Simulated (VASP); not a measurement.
Mn: single point with revPBE

Crystal: Mn.

```
CELL_PARAMETERS angstrom
-1.39702 1.69959 1.24612
1.69959 -1.39702 1.24612
2.84783 2.84783 -0.69197
ATOMIC_POSITIONS crystal
Mn 0.04169 0.95831 0.00000
Mn 0.70831 0.29169 0.50000
```

This isn't the form of Mn at room conditions, which is a 58-atom cubic cell.

* Program: VASP 6.6.1
* Task: single point
* Functional: revPBE
* Potentials or basis: VASP PAW PBE potentials, release 64 (Mn_pv)
* Cutoff: 520 eV
* k mesh: 16 × 16 × 9
* Occupations: fermi-dirac, width 0.1 eV
* Spin: no spin polarisation
* Dipole correction: no
* Further INCAR settings: ALGO = Normal; EDIFF = 1e-06; NBANDS = 20

```json
{
  "Pressure": "-9.5 GPa",
  "Band gap on the k mesh": "zero (bands 13 and 14 overlap by 1.81 eV)"
}
```

Stress tensor (GPa, compression positive):
```
-9.56 -0.07  0.02
-0.07 -9.56  0.02
 0.02  0.02 -9.52
```

Levels at points of the mesh, in eV from the Fermi level:
```tsv
k point	band 11	band 12	band 13	band 14	band 15	band 16
(0.00, 0.00, 0.00)	-0.88	-0.44	-0.44	0.04	0.04	0.66
(0.50, 0.00, 0.00)	-1.07	-0.87	-0.39	1.67	1.82	1.87
(0.50, 0.50, 0.00)	-1.07	-0.87	-0.39	1.67	1.82	1.87
```

Run time: 4.1 min on 1 thread of AMD EPYC 7R43 64-Core Processor (Zen 3), with other jobs on the host, peak memory 0.28 GiB.

Caveat: the cell stands under tension; the PAW data sets were made with another functional, which shifts forces and pressure a little; the run has no spin polarisation. Spin polarisation is off, so any magnetic state and its effect on volume and gap are missing.
